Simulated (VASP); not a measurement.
**MnO2: single point with PBE+U**

MnO2:

```
Mn O
1.0
     1.50946    0.87149    4.84394
    -1.50946    0.87149    4.84394
     0.00000   -1.74297    4.84394
Mn O
1 2
Cartesian
  0.0000 0.0000 0.0000
  0.0000 0.0000 3.8417
  0.0000 0.0000 10.6901
```

| Property | Result |
| --- | --- |
| Program | VASP 6.6.1 |
| Task | single point |
| Functional | PBE |
| Potentials or basis | VASP PAW PBE potentials, release 64 (Mn_pv, O) |
| Cutoff | 520 eV |
| k mesh | 12 × 12 × 12 |
| Occupations | gaussian, width 0.02 eV |
| Spin | no spin polarisation |
| Hubbard terms | Mn d U = 3.9 eV |
| Dipole correction | no |
| Further INCAR settings | ALGO = Normal; EDIFF = 1e-06; NBANDS = 20 |

* Pressure: -24.7 GPa
* Largest force: 1.982 eV/Å
* Band gap on the k mesh: zero (an odd number of electrons rules out a gap without spin polarisation)

Forces in eV/Å, atoms in the order of the input:
```
Mn   0.000  0.000  0.000
O    0.000  0.000  1.982
O    0.000  0.000 -1.982
```

Stress tensor (GPa, compression positive):
```
-28.99   0.00   0.00
  0.00 -28.99   0.00
  0.00   0.00 -16.26
```

Levels at points of the mesh, in eV from the Fermi level:
| k point | band 9 | band 10 | band 11 | band 12 | band 13 | band 14 | band 15 | band 16 | band 17 | band 18 |
| --- | --- | --- | --- | --- | --- | --- | --- | --- | --- | --- |
| (0.00, 0.00, 0.00) | -1.16 | -1.16 | -0.86 | -0.54 | -0.54 | 0.58 | 3.27 | 3.27 | 6.40 | 9.96 |
| (0.50, 0.00, 0.00) | -3.00 | -2.33 | -1.81 | -0.32 | -0.18 | 0.22 | 2.65 | 3.20 | 11.42 | 12.24 |
| (0.50, 0.50, 0.00) | -2.60 | -2.41 | -1.58 | -0.39 | -0.18 | 0.16 | 2.78 | 3.25 | 10.66 | 11.97 |
| (0.50, 0.50, 0.50) | -1.86 | -1.20 | -1.20 | -0.54 | -0.54 | 0.65 | 3.29 | 3.29 | 8.29 | 8.62 |

Eigenvalues of the final occupation matrices:
| site | spin | trace | eigenvalues |
| --- | --- | --- | --- |
| site 1 d | 1 | 2.45 | 0.35 0.35 0.56 0.56 0.63 |
| site 1 d | 2 | 2.45 | 0.35 0.35 0.56 0.56 0.63 |

It took 4.6 min on 1 thread of Intel(R) Xeon(R) Platinum 8488C (Sapphire Rapids) (shared host), peak memory 0.32 GiB.

Caveat: the cell stands under tension; an odd number of electrons without spin polarisation forces a metal; a magnetic or distorted state may lie lower; the run has no spin polarisation; U without spin polarisation on a metal has little footing. Spin polarisation is off, so any magnetic state and its effect on volume and gap are missing.
